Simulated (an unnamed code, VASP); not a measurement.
**Hf2C: VASP beside the unnamed code**

```xyz
3
Lattice="1.6457 0.9501 5.2580 -1.6457 0.9501 5.2580 0.0000 -1.9002 5.2580" Properties=species:S:1:pos:R:3 pbc="T T T"
Hf    0.0000    0.0000    3.8768
Hf    0.0000    0.0000   11.8973
C     0.0000    0.0000    7.8871
```

Alike in both runs: functional PBE; k mesh 9 × 9 × 9; occupations gaussian, width 0.1 eV; no spin polarisation.

The unnamed code relaxed the structure, and its values are those at the end. VASP's run is a single point on that final structure, the one shown.

|  | VASP | unnamed code |
| --- | --- | --- |
| version | VASP 6.6.1 | unnamed code |
| potentials or method | VASP PAW PBE potentials, release 64 (Hf_pv, C) | scalar-relativistic, plane waves, PAW |
| plane-wave cutoff (eV) | 520 | 420 |
| valence electrons in the cell | 24 | 56 |

The unnamed code gave:

* gap on the k mesh at the Fermi level (eV): none
* pressure (GPa): 0.1
* rms of the force components (eV/Å): 0.001

Problem. Which values does VASP return?

Solution. gap on the k mesh at the Fermi level (eV): none; pressure (GPa): -0.6; rms of the force components (eV/Å): 0.033.

A gap of «none» marks a metal or a gap that the smearing closes. VASP's potentials hold 24 valence electrons a cell and the unnamed code's 56, so a difference there can come from the potentials and not from the codes.

Neither program's run includes spin-orbit coupling.

Cost of the runs:

- unnamed code: 41 s of wall time on 1 thread (processor not recorded), started by `dft run input.yaml --threads 1 --pin off --max-ram 1331MiB --backend cpu --events-out ev --progress --plain --runs-dir out`.

Each time is that of a single run on a host shared with other jobs, which can slow it. The unnamed code's time covers its whole relaxation, of 5 steps. The unnamed code was a development build.
